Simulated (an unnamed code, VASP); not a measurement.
**Sb in VASP and in the unnamed code**

The input INCAR:

```
  PREC = Accurate
  ENCUT = 520
  EDIFF = 1E-7
  ISMEAR = -1
  SIGMA = 0.1
  LREAL = False
  LASPH = True
  NELM = 60
  ALGO = Normal
  ISIF = 2
  LWAVE = False
  LCHARG = False
  GGA = CA
  NBANDS = 12
```

File KPOINTS:

```
regular mesh
0
Gamma
  9 9 9
```

The input POSCAR:

```
Sb
1.0
    0.0000000000      3.3180059707      3.3180059707
    3.3180059707      0.0000000000      3.3180059707
    3.3180059707      3.3180059707      0.0000000000
Sb
2
Direct
    0.1250000000      0.1250000000      0.1250000000
    0.8750000000      0.8750000000      0.8750000000
```

Input for the unnamed code:

```yaml
crystal:
  lattice:
    - [0.0, 3.3180059707, 3.3180059707]
    - [3.3180059707, 0.0, 3.3180059707]
    - [3.3180059707, 3.3180059707, 0.0]
  atoms:
    - { symbol: Sb, position: [0.125, 0.125, 0.125] }
    - { symbol: Sb, position: [0.875, 0.875, 0.875] }
hamiltonian:
  xc: lda
  pseudopotentials:
    kind: paw
    paw:
      Sb: "pseudopotentials/Sb.paw"
basis:
  ecutwfc: 420
  fft_grid_basis: typed
kpoints:
  mp_grid: { grid: [9, 9, 9], shift: [0, 0, 0] }
magnetization:
  spin_polarized: false
scf:
  occupations: { method: fermi_dirac, width: 0.1 }
  lower_state_search: "off"
output:
  stress: true
```

Alike in both runs: task single point; functional LDA; k mesh 9 × 9 × 9; occupations fermi-dirac, width 0.1 eV; no spin polarisation.

```csv
,VASP,unnamed code
version,VASP 6.6.1,unnamed code
potentials or method,"VASP PAW LDA potentials, release 64 (Sb), cutoff 520 eV","plane waves (420 eV) with PAW, scalar-relativistic"
valence electrons in the cell,10,30
```

|  | VASP | unnamed code | unnamed code less VASP |
| --- | --- | --- | --- |
| pressure (GPa) | 3.8 | 3.5 | -0.26 |

LDA's correlation is that of Perdew and Zunger in VASP and of Perdew and Wang (1992) in the unnamed code. VASP's potentials hold 10 valence electrons a cell and the unnamed code's 30, so a difference there can come from the potentials and not from the codes.

Spin-orbit coupling is off throughout.

Cost of the runs:

- unnamed code: 1.1 s of wall time on 2 threads of an Arm Neoverse V2, started by `dft run input.yaml --threads 2 --pin off --max-ram 5120MiB --backend cpu --events-out ev --progress --plain --runs-dir out`.

Each time is that of a single run on a host shared with other jobs, which can slow it. A run may also have computed things that aren't shown. The unnamed code was a development build. These times show the scale of the cost.
